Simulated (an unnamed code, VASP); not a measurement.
## CsPbBr3: VASP beside the unnamed code

```xyz
5
Lattice="5.3217 0.0000 0.0000 0.0000 5.3217 0.0000 0.0000 0.0000 5.3217" Properties=species:S:1:pos:R:3 pbc="T T T"
Cs    0.0000    0.0000    0.0000
Pb    2.6609    2.6609    2.6609
Br    0.0000    2.6609    2.6609
Br    2.6609    0.0000    2.6609
Br    2.6609    2.6609    0.0000
```

Alike in both runs: task relaxation of cell and atoms; functional PBE; k mesh 2 × 2 × 2; occupations gaussian, width 0.15 eV; no spin polarisation.

```csv
,VASP,unnamed code
version,VASP 6.6.1,unnamed code
potentials or method,"VASP PAW PBE potentials, release 64 (Cs_sv, Pb_d, Br)","scalar-relativistic, plane waves, PAW"
plane-wave cutoff (eV),500,420
valence electrons in the cell,44,44
```

VASP gave:

| Quantity | Value |
| --- | --- |
| gap on the k mesh at the Fermi level, each at its own relaxed structure (eV) | 1.85 |
| relaxed volume (Å³/atom) | 45.40 |
| relaxed length of the cell vector where the two differ most in proportion (Å) | 6.100 |

Problem. What did the unnamed code give for the same quantities?

Solution. gap on the k mesh at the Fermi level, each at its own relaxed structure (eV): 1.85; relaxed volume (Å³/atom): 45.33; relaxed length of the cell vector where the two differ most in proportion (Å): 6.097.

The k mesh is coarse, so the values compare programs but aren't converged. Spin-orbit coupling is off throughout. Noted on VASP's run: the volume moved by over 15 %.

Run times:

- unnamed code: 9.2 s of wall time on 1 thread of an Arm Neoverse V2, started by `dft run input.yaml --threads 1 --pin off --max-ram 2560MiB --backend cpu --events-out ev --progress --plain --runs-dir out`.

Each run was timed once on a shared host, so it is rough. The unnamed code's time covers its whole relaxation, of 6 steps. The unnamed code was a development build.
